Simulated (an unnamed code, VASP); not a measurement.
# VN2: VASP beside the unnamed code

```
V N
1.0
    -2.09952    2.09952    2.60845
     2.09952   -2.09952    2.60845
     2.09952    2.09952   -2.60845
V N
2 4
Direct
  0.25000 0.25000 0.00000
  0.75000 0.75000 0.00000
  0.11357 0.61357 0.72715
  0.61357 0.88643 0.50000
  0.88643 0.38643 0.27285
  0.38643 0.11357 0.50000
```

Change from the starting cell: strain -0.025 along x and y, +0.050 along z, atoms carried along.

Alike in both runs: task single point; functional PBE; k mesh 16 × 16 × 16; occupations gaussian, width 0.15 eV; no spin polarisation.

|  | VASP | unnamed code |
| --- | --- | --- |
| version | VASP 6.6.1 | unnamed code |
| potentials or method | VASP PAW PBE potentials, release 64 (V_sv, N) | scalar-relativistic, plane waves, PAW |
| plane-wave cutoff (eV) | 520 | 420 |
| valence electrons in the cell | 46 | 46 |

|  | VASP | unnamed code | unnamed code less VASP |
| --- | --- | --- | --- |
| gap on the k mesh at the Fermi level (eV) | none | none | - |
| pressure (GPa) | 4.9 | 4.1 | -0.73 |
| traceless stress, the component that is largest in VASP (GPa) | -22.08 | -21.91 | +0.174 |
| rms of the force components (eV/Å) | 0.194 | 0.165 | -0.0287 |

Atom by atom the forces differ by 0.029 eV/Å (rms over components). A gap of «none» marks a metal or a gap that the smearing closes. The functional is the same, so the differences come from potentials, cutoffs and numerics.

Cost of the runs:

|  | VASP | unnamed code |
| --- | --- | --- |
| wall time | not given | 5.4 s |
| run on | 1 core | 2 threads |
| processor | AMD EPYC 7R13 (Zen 3) | Intel Xeon 6975P-C (Granite Rapids) |
| launch command | `mpirun -np 1 vasp_std > vasp.out` | `dft run input.yaml --threads 2 --pin off --max-ram 5120MiB --backend cpu --events-out ev --progress --plain --runs-dir out` |

Each run was timed once on a shared host, so it is rough. A run may also have computed things that aren't shown. The unnamed code was a development build. These times show the scale of the cost.
